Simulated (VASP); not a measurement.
A run of VASP 6.6.1 is set up as follows.

Contents of POSCAR:

```
CaH2F4
1.0
    0.0000000000      5.0382737600      5.2657859500
    2.7777459900      0.0000000000      5.2657859500
    2.7777459900      5.0382737600      0.0000000000
Ca H F
2 4 8
Direct
    0.5000000000      0.5000000000      0.5000000000
    0.7500000000      0.7500000000      0.7500000000
    0.3693073800      0.3693073800      0.1306926200
    0.1306926200      0.1306926200      0.3693073800
    0.8806926200      0.8806926200      0.1193073800
    0.1193073800      0.1193073800      0.8806926200
    0.2755407500      0.4604129500      0.3629633300
    0.9010829700      0.3629633300      0.4604129500
    0.3629633300      0.9010829700      0.2755407500
    0.4604129500      0.2755407500      0.9010829700
    0.9744592500      0.7895870500      0.8870366700
    0.3489170300      0.8870366700      0.7895870500
    0.8870366700      0.3489170300      0.9744592500
    0.7895870500      0.9744592500      0.3489170300
```

Contents of INCAR.step1:

```
PREC = Accurate ; ENCUT = 520
ISMEAR = -1 ; SIGMA = 0.02
LREAL = F ; LASPH = T
NELM = 100 ; NBANDS = 53
GGA = PE ; ALGO = Normal
EDIFF = 1E-4 ; LWAVE = T
LCHARG = F
```

INCAR.step2

```
PREC = Accurate ; ENCUT = 520
EDIFF = 1E-8 ; ISMEAR = -1
SIGMA = 0.02 ; LREAL = F
LASPH = T ; NELM = 100
ALGO = Normal ; ISIF = 2
LWAVE = F ; LCHARG = F
METAGGA = R2SCAN ; LMIXTAU = T
LEFG = T ; NBANDS = 53
ISTART = 1
```

KPOINTS

```
Automatic mesh
0
Gamma
  6 6 6
```

Potentials or basis: VASP PAW PBE potentials, release 64 (Ca_sv, H, F).

Launch:

```bash
$ cat potpaw_PBE.64/Ca_sv/POTCAR potpaw_PBE.64/H/POTCAR potpaw_PBE.64/F/POTCAR > POTCAR
$ cp INCAR.step1 INCAR
$ mpirun -np 1 vasp_std > vasp.out
$ cp INCAR.step2 INCAR
$ mpirun -np 1 vasp_std > vasp.out
```

**Question.** What does it give for the band gap on the k mesh?

**Answer.** 8.64 eV, direct.

**Question.** Predict the largest force.

**Answer.** 0.016 eV/Å.

**Question.** Predict the pressure.

**Answer.** 0.2 GPa.

Stress tensor (GPa, compression positive):
```
 0.39  0.00  0.00
 0.00  0.27  0.00
 0.00  0.00 -0.06
```

Caveat: without QUAD_EFG the Cq values of the log hold for a quadrupole moment of 1 mb, not for the nuclei; the PAW data sets were made with another functional, which shifts forces and pressure a little. A k mesh can miss the band edges.

Run time: the VASP run behind this (14 atoms in its input) took 44 min of wall time on one MPI rank of Intel Xeon Platinum 8375C (Ice Lake). The host was shared, so the time is rough.
